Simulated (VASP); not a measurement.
Here is a VASP 6.6.1 calculation.

INCAR

```
ALGO = All
EDIFF = 1E-7
EDIFFG = -0.04
ENCUT = 800
GGA = PE
GGA_COMPAT = F
IBRION = 2
ISEARCH = 1
ISIF = 3
ISMEAR = 0
KPAR = 4
LASPH = T
LCHARG = F
LMAXMIX = 6
LREAL = F
LWAVE = F
NELM = 300
NELMIN = 4
NSW = 90
PREC = Accurate
SIGMA = 0.1
```

The input KPOINTS:

```
k-points
0
Gamma
  6 6 4
```

POSCAR

```
HoZnO2
1.0
    3.4163372600      0.0000000000      0.0000000000
    0.0000000000      3.4163372600      0.0000000000
    0.0000000000      0.0000000000      4.6800927600
Ho Zn O
1 1 2
Direct
    0.5000000000      0.5000000000      0.5000000000
    0.0000000000      0.0000000000      0.0000000000
    0.0000000000      0.0000000000      0.5000000000
    0.5000000000      0.5000000000      0.0000000000
```

Potentials or basis: VASP PAW PBE potentials, release 64 (Ho, Zn, O).

Launch:

```bash
$ cat potpaw_PBE.64/Ho/POTCAR potpaw_PBE.64/Zn/POTCAR potpaw_PBE.64/O/POTCAR > POTCAR
$ mpirun -np 4 vasp_std > vasp.out
```

(1) Predict the space group after relaxing (to 0.1 Å).

(2) What does it give for the band gap on the k mesh?

(3) Predict the relaxed volume.

(4) Estimate the relaxed cell.

Answers

(1) P4/mmm (No. 123).

(2) zero (an odd number of electrons rules out a gap without spin polarisation).

(3) 13.08 Å³/atom.

(4) a = 3.336 Å, b = 3.336 Å, c = 4.699 Å, α = 90.00°, β = 90.00°, γ = 90.00°.

Caveat: spin-orbit coupling is left out, which moves the levels of the heavy elements; an odd number of electrons without spin polarisation forces a metal; a magnetic or distorted state may lie lower; the run has no spin polarisation; semilocal functionals describe open f shells poorly, which spoils levels, moments and volumes.

Time and hardware: the PBE cell relaxation behind this (4 atoms in its input) took 17 min on 4 MPI ranks of Intel Xeon Platinum 8259CL (Skylake/Cascade Lake). The host was shared with other jobs, which can slow a run.
